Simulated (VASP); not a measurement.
# BiO5 (F-43m) in VASP: notebook, part 2 of 2

VASP 6.6.1. The steps go on from the part before.

**3. Relaxation of cell and atoms, PBE**

This run uses another cell than the first one, of 12.80 Å³/atom.

The input, INCAR:

```
SYSTEM = BiO5
PREC = Accurate ; ENCUT = 600
EDIFF = 1E-7 ; ISMEAR = 0
SIGMA = 0.2 ; LREAL = .False.
LASPH = .True. ; NELM = 120
ALGO = Normal ; ISIF = 3
LWAVE = .False. ; LCHARG = .False.
GGA = PE ; IBRION = 2
NSW = 36 ; EDIFFG = -0.08
GGA_COMPAT = .False. ; NELMIN = 4
```

The input, KPOINTS:

```
Automatic mesh
0
Gamma
  4 4 4
  0 0 0
```

The input, POSCAR:

```
BiO5
1.0
    0.0000000000      3.3733750100      3.3733750100
    3.3733750100      0.0000000000      3.3733750100
    3.3733750100      3.3733750100      0.0000000000
Bi O
1 5
Direct
    0.0000000000      0.0000000000      0.0000000000
    0.3750000000      0.3750000000      0.8750000000
    0.3750000000      0.8750000000      0.3750000000
    0.8750000000      0.3750000000      0.3750000000
    0.3750000000      0.3750000000      0.3750000000
    0.7500000000      0.7500000000      0.7500000000
```

Potentials or basis: VASP PAW PBE potentials, release 64 (Bi_d, O).

Started as:

```sh
cat potpaw_PBE.64/Bi_d/POTCAR potpaw_PBE.64/O/POTCAR > POTCAR
mpirun -np 1 vasp_std > vasp.out
```

OUTCAR:

```text
SYSTEM = BiO5
   PREC = Accurate
   ENCUT = 600
   EDIFF = 1E-7
   ISMEAR = 0
   LREAL = .False.
   LASPH = .True.
   NELM = 120
   ISIF = 3
   GGA = PE
   IBRION = 2
   NSW = 36
   EDIFFG = -0.08
   NELMIN = 4

 ion  position               nearest neighbor table
   1  0.000  0.000  0.000-   2 2.80   5 2.80   4 2.80   3 2.80   4 2.80   3 2.80   2 2.80   4 2.80
                             5 2.80   2 2.80   3 2.80   5 2.80   6 2.92   6 2.92   6 2.92   6 2.92
   2  0.375  0.375  0.875-   1 2.80   1 2.80   1 2.80
   3  0.375  0.875  0.375-   1 2.80   1 2.80   1 2.80
   4  0.875  0.375  0.375-   1 2.80   1 2.80   1 2.80
   5  0.375  0.375  0.375-   1 2.80   1 2.80   1 2.80
   6  0.750  0.750  0.750-   1 2.92   1 2.92   1 2.92   1 2.92

  LATTYP: Found a face centered cubic cell.
 ALAT       =     6.7467500200

  Lattice vectors:

 A1 = (   0.0000000000,   3.3733750100,   3.3733750100)
 A2 = (   3.3733750100,   0.0000000000,   3.3733750100)
 A3 = (   3.3733750100,   3.3733750100,   0.0000000000)

Analysis of symmetry for initial positions (statically):
=====================================================================
 Subroutine PRICEL returns:
 Original cell was already a primitive cell.

 Routine SETGRP: Setting up the symmetry group for a
 face centered cubic supercell.

 Subroutine GETGRP returns: Found 24 space group operations
 (whereof 24 operations were pure point group operations)
 out of a pool of 48 trial point group operations.

The static configuration has the point symmetry T_d .

Analysis of symmetry for dynamics (positions and initial velocities):
=====================================================================
 Subroutine PRICEL returns:
 Original cell was already a primitive cell.

 Routine SETGRP: Setting up the symmetry group for a
 face centered cubic supercell.

 Subroutine GETGRP returns: Found 24 space group operations
 (whereof 24 operations were pure point group operations)
 out of a pool of 48 trial point group operations.

The dynamic configuration has the point symmetry T_d .

 Subroutine INISYM returns: Found 24 space group operations
 (whereof 24 operations are pure point group operations),
 and found     1 'primitive' translations

----------------------------------------------------------------------------------------

                                     Primitive cell

  volume of cell :      76.7757

  direct lattice vectors                    reciprocal lattice vectors
     0.000000000  3.373375010  3.373375010    -0.148219513  0.148219513  0.148219513
     3.373375010  0.000000000  3.373375010     0.148219513 -0.148219513  0.148219513
     3.373375010  3.373375010  0.000000000     0.148219513  0.148219513 -0.148219513

  length of vectors
     4.770672690  4.770672690  4.770672690     0.256723727  0.256723727  0.256723727

  position of ions in fractional coordinates (direct lattice)
     0.000000000  0.000000000  0.000000000
     0.375000000  0.375000000  0.875000000
     0.375000000  0.875000000  0.375000000
     0.875000000  0.375000000  0.375000000
     0.375000000  0.375000000  0.375000000
     0.750000000  0.750000000  0.750000000

  ion indices of the primitive-cell ions
   primitive index   ion index
                 1           1
                 2           2
                 3           3
                 4           4
                 5           5
                 6           6

----------------------------------------------------------------------------------------

 KPOINTS: Automatic mesh

Automatic generation of k-mesh.
 Grid dimensions read from file:
 generate k-points for:    4    4    4

 Generating k-lattice:

  Cartesian coordinates                     Fractional coordinates (reciprocal lattice)
    -0.037054878  0.037054878  0.037054878     0.250000000  0.000000000  0.000000000
     0.037054878 -0.037054878  0.037054878     0.000000000  0.250000000  0.000000000
     0.037054878  0.037054878 -0.037054878     0.000000000  0.000000000  0.250000000

  Length of vectors
     0.064180932  0.064180932  0.064180932

  Shift w.r.t. Gamma in fractional coordinates (k-lattice)
     0.000000000  0.000000000  0.000000000

 Subroutine IBZKPT returns following result:
 ===========================================

 Found      8 irreducible k-points:

 Following reciprocal coordinates:
            Coordinates               Weight
  0.000000  0.000000  0.000000      1.000000
  0.250000  0.000000  0.000000      8.000000
  0.500000  0.000000  0.000000      4.000000
  0.250000  0.250000  0.000000      6.000000
  0.500000  0.250000  0.000000     24.000000
 -0.250000  0.250000  0.000000     12.000000
  0.500000  0.500000  0.000000      3.000000
 -0.250000  0.500000  0.250000      6.000000
   k-points           NKPTS =      8   k-points in BZ     NKDIM =      8   number of bands    NBANDS=     27
   number of dos      NEDOS =    301   number of ions     NIONS =      6
   total plane-waves  NPLWV =  64000
   dimension x,y,z NGX =    40 NGY =   40 NGZ =   40
   dimension x,y,z NGXF=    80 NGYF=   80 NGZF=   80
   ions per type =               1   5
   NGX,Y,Z   is equivalent  to a cutoff of  13.94, 13.94, 13.94 a.u.
   NGXF,Y,Z  is equivalent  to a cutoff of  27.88, 27.88, 27.88 a.u.
 SYSTEM =  BiO5
   PREC   = accura    normal or accurate (medium, high low for compatibility)
   ISTART =      0    job   : 0-new  1-cont  2-samecut
   ICHARG =      2    charge: 1-file 2-atom 10-const
   ISPIN  =      1    spin polarized calculation?
   LNONCOLLINEAR =      F non collinear calculations
   LSORBIT =      F    spin-orbit coupling
   LASPH  =      T    aspherical Exc in radial PAW
   ENCUT  =  600.0 eV  44.10 Ry    6.64 a.u.   9.53  9.53  9.53*2*pi/ulx,y,z
   NELM   =    120;   NELMIN=  4; NELMDL= -5     # of ELM steps
   EDIFF  = 0.1E-06   stopping-criterion for ELM
   LREAL  =      F    real-space projection
   EDIFFG = -.8E-01   stopping-criterion for IOM
   NSW    =     36    number of steps for IOM
   IBRION =      2    ionic relax: 0-MD 1-quasi-New 2-CG
   NFREE  =      1    steps in history (QN), initial steepest desc. (CG)
   ISIF   =      3    stress and relaxation
   ISYM   =      2    0-nonsym 1-usesym 2-fastsym
   POTIM  = 0.5000    time-step for ionic-motion
   TEBEG  =    0.0;   TEEND  =   0.0 temperature during run
   PSTRESS=    0.0 pullay stress
   NELECT =      45.0000    total number of electrons
   NUPDOWN=      -1.0000    fix difference up-down
   EMIN   =  10.00;   EMAX   =-10.00  energy-range for DOS
   EFERMI =   0.00;   METHOD = LEGACY
   ISMEAR =     0;   SIGMA  =   0.20  broadening in eV -4-tet -1-fermi 0-gaus
   EFERMI_NEDOS =   21; number of points for ismear=-14 and -15
   IALGO  =     38    algorithm
   IMIX   =      4    mixing-type and parameters
     AMIX     =   0.40;   BMIX     =  1.00
     AMIX_MAG =   1.60;   BMIX_MAG =  1.00
  volume/ion in A,a.u.               =      12.80        86.35
  Fermi-wavevector in a.u.,A,eV,Ry     =   1.370054  2.589027 25.538791  1.877048
  Thomas-Fermi vector in A             =   2.495875
   LORBIT       =      0    0 simple, 1 ext, 2 COOP (PROOUT), +10 PAW based schemes
   GGA     = PE    functional components
   LHFCALC =     F    Hartree Fock is set to
   AEXX    =    0.0000 exact exchange contribution
   IVDW    =     0    specifies the selected vdW correction
   LEPSILON=     F    determine dielectric tensor
   LRPA    =     F    only Hartree local field effects (RPA)
 conjugate gradient relaxation of ions
 non-spin polarized calculation
 Gauss-broadening in eV      SIGMA  =   0.20
  energy-cutoff  :      600.00
  volume of cell :       76.78
 maximum number of plane-waves:      2637
 NGX is ok and might be reduce to    40
   NGX = 19   NGY = 19   NGZ = 19

--------------------------------------- Ionic step        1  -------------------------------------------

 number of electron      44.9999997 magnetization

 Free energy of the ion-electron system (eV)
  ---------------------------------------------------
  ext. energy  EPLUGINS =         0.00000000
  ---------------------------------------------------
  free energy    TOTEN  =       -21.52098498 eV

  energy without entropy =      -21.23871000  energy(sigma->0) =      -21.37984749

 E-fermi :   2.6367     XC(G=0): -10.7395

 val. band max:        2.6038661456   @ k =  -0.2500   0.5000   0.2500
 cond. band min:       2.6374234979   @ k =   0.5000   0.5000   0.0000
 fundamental gap:      0.0335573524
 Fermi energy:         2.6367265042

 k-point     1 :       0.0000    0.0000    0.0000
  band No.  band energies     occupation
      1     -19.8767      2.00000
      2     -19.8767      2.00000
      3     -19.8767      2.00000
      4     -19.8701      2.00000
      5     -19.8701      2.00000
      6     -15.7102      2.00000
[... 426 lines left out ...]
  energy  without entropy=      -22.1132117930  energy(sigma->0) =      -22.24062860

--------------------------------------- Ionic step        6  -------------------------------------------

 number of electron      44.9999993 magnetization

 Free energy of the ion-electron system (eV)
  ---------------------------------------------------
  ext. energy  EPLUGINS =         0.00000000
  ---------------------------------------------------
  free energy    TOTEN  =       -22.37246417 eV

  energy without entropy =      -22.12500235  energy(sigma->0) =      -22.24873326

 E-fermi :   4.7262     XC(G=0): -11.7812

 val. band max:        4.7226381353   @ k =   0.5000   0.5000   0.0000
 cond. band min:       4.7690029888   @ k =  -0.2500   0.5000   0.2500
 fundamental gap:      0.0463648535
 Fermi energy:         4.7261656062

 k-point     1 :       0.0000    0.0000    0.0000
  band No.  band energies     occupation
      1     -17.2313      2.00000
      2     -17.2313      2.00000
      3     -17.2313      2.00000
      4     -17.2152      2.00000
      5     -17.2152      2.00000
      6     -15.0635      2.00000
[... 262 lines left out ...]
  FREE ENERGIE OF THE ION-ELECTRON SYSTEM (eV)
  ---------------------------------------------------
  free  energy   TOTEN  =       -22.3724641723 eV

  energy  without entropy=      -22.1250023504  energy(sigma->0) =      -22.24873326

 reached required accuracy - stopping structural energy minimisation
```

Run time: 70 s. Hardware: 1 thread of Intel Xeon 6975P-C (Granite Rapids), shared host; peak memory 0.24 GiB.

Results:

- Free energy: -22.3725 eV
- Relaxed volume: 10.56 Å³/atom
- Relaxed cell: a = 4.474 Å, b = 4.474 Å, c = 4.474 Å, α = 60.00°, β = 60.00°, γ = 60.00°
- Space group after relaxing (to 0.1 Å): F-43m (No. 216)
- Energy gained by relaxing: 141.9 meV/atom
- Ionic steps: 6
- Pressure after relaxing: -0.4 GPa
- Band gap on the k mesh: zero (an odd number of electrons rules out a gap without spin polarisation)

The path:
| step | energy change (eV) | largest force (eV/Å) | pressure (GPa) | volume (Å³) |
| --- | --- | --- | --- | --- |
| 1 | 0.0000 | 0.0892 | -16.72 | 76.78 |
| 2 | -0.8449 | 0.1016 | 0.75 | 62.87 |
| 3 | -0.8458 | 0.0954 | 0.01 | 63.22 |
| 4 | -0.8454 | 0.0910 | -0.51 | 63.47 |
| 5 | -0.8471 | 0.0855 | -0.49 | 63.44 |
| 6 | -0.8515 | 0.0702 | -0.39 | 63.34 |

Final structure:
```cif
data_structure
_symmetry_space_group_name_H-M 'P 1'
_symmetry_Int_Tables_number 1
_cell_length_a 4.4744
_cell_length_b 4.4744
_cell_length_c 4.4744
_cell_angle_alpha 60.000
_cell_angle_beta 60.000
_cell_angle_gamma 60.000
_cell_volume 63.34
loop_
_atom_site_label
_atom_site_type_symbol
_atom_site_fract_x
_atom_site_fract_y
_atom_site_fract_z
_atom_site_occupancy
Bi1 Bi 0.00000 0.00000 0.00000 1
O1 O 0.37627 0.37627 0.87119 1
O2 O 0.37627 0.87119 0.37627 1
O3 O 0.87119 0.37627 0.37627 1
O4 O 0.37627 0.37627 0.37627 1
O5 O 0.75000 0.75000 0.75000 1
```

Caveat: the k points lie up to 0.43 Å⁻¹ apart in the final cell, too coarse for converged energies and pressures of a metal; the volume moved by over 15 % at a fixed basis, so the end points are rough; spin-orbit coupling is left out, which moves the levels of the heavy elements; an odd number of electrons without spin polarisation forces a metal; a magnetic or distorted state may lie lower.
